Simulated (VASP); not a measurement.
TaAs3:

```
CELL_PARAMETERS angstrom
3.70101 2.13678 3.47598
-3.70101 2.13678 3.47598
0.00000 -4.27356 3.47598
ATOMIC_POSITIONS crystal
Ta 0.26900 0.26900 0.26900
Ta 0.73100 0.73100 0.73100
As 0.79700 0.25200 0.79700
As 0.79700 0.79700 0.25200
As 0.25200 0.79700 0.79700
As 0.20300 0.74800 0.20300
As 0.74800 0.20300 0.20300
As 0.20300 0.20300 0.74800
```

```yaml
Program: VASP 6.6.1
Task: relaxation of cell and atoms
Functional: PBE
Potentials_or_basis: VASP PAW PBE potentials, release 64 (Ta_pv, As)
Cutoff: 600 eV
k_mesh: 3 × 3 × 3
Occupations: gaussian, width 0.1 eV
Spin: no spin polarisation
```

At the start: pressure 13.0 GPa; volume 20.62 Å³/atom.

Question: How do energy, volume and symmetry change on relaxing?

Answer: Over 51 steps the energy falls by 641.0 meV/atom and the volume is 18.79 Å³/atom (-8.8 %); space group R-3m (No. 166, to 0.1 Å) before and after.

Step by step:
```
step  energy change (eV)  largest force (eV/Å)  pressure (GPa)  volume (Å³)
   1              0.0000                4.9934           13.00       164.93
   3             -2.3083                0.9115           -6.32       184.75
   5             -3.0249                0.8572           -1.25       169.03
   7             -3.4495                1.2565            0.27       160.18
   9             -3.6359                0.4607           -0.60       158.09
  11             -3.6766                0.1679            0.84       155.55
  13             -3.6866                0.1304           -0.42       157.28
  15             -3.7025                0.1189            0.43       156.32
  17             -3.7082                0.1282           -0.43       157.78
  19             -3.7231                0.4534            0.45       157.10
  21             -3.7397                0.5220            0.33       157.49
  23             -3.7749                0.9433           -0.20       159.21
  25             -3.8121                1.0324           -0.60       159.68
  27             -4.0382                1.6752           -2.53       161.70
  29             -4.2855                2.0040           -3.38       163.15
  31             -4.3603                1.5908           -3.15       163.91
  33             -4.3907                1.0641           -2.41       163.38
  35             -4.5254                0.9632           -1.39       160.93
  37             -4.6726                0.9056            5.49       150.10
  39             -4.8242                0.6083            1.35       154.70
  41             -4.9671                0.3738           -0.82       155.42
  43             -5.0606                0.4346            1.90       149.50
  45             -5.0925                0.1538           -0.26       151.31
  47             -5.1161                0.1694            0.06       150.53
  49             -5.1255                0.0791           -0.06       150.63
  51             -5.1279                0.0219            0.19       150.34
```

Final structure:
```yaml
crystal:
  lattice:
    - [3.93551, 2.27217, 2.80206]
    - [-3.93551, 2.27217, 2.80206]
    - [0.00000, -4.54434, 2.80206]
  atoms:
    - { symbol: Ta, position: [0.16878, 0.16878, 0.16878] }
    - { symbol: Ta, position: [0.83122, 0.83122, 0.83122] }
    - { symbol: As, position: [0.76304, 0.32681, 0.76304] }
    - { symbol: As, position: [0.76304, 0.76304, 0.32681] }
    - { symbol: As, position: [0.32681, 0.76304, 0.76304] }
    - { symbol: As, position: [0.23696, 0.67319, 0.23696] }
    - { symbol: As, position: [0.67319, 0.23696, 0.23696] }
    - { symbol: As, position: [0.23696, 0.23696, 0.67319] }
```

Caveat: the k points lie up to 0.40 Å⁻¹ apart in the final cell, too coarse for converged energies and pressures of a metal.

Run time: the PBE cell relaxation behind this (8 atoms in its input) needed 18 min of wall time on one MPI rank of Intel Xeon 6975P-C (Granite Rapids). Command: `mpirun -np 1 vasp_std > vasp.out`. The host was shared with other jobs, which can slow a run.
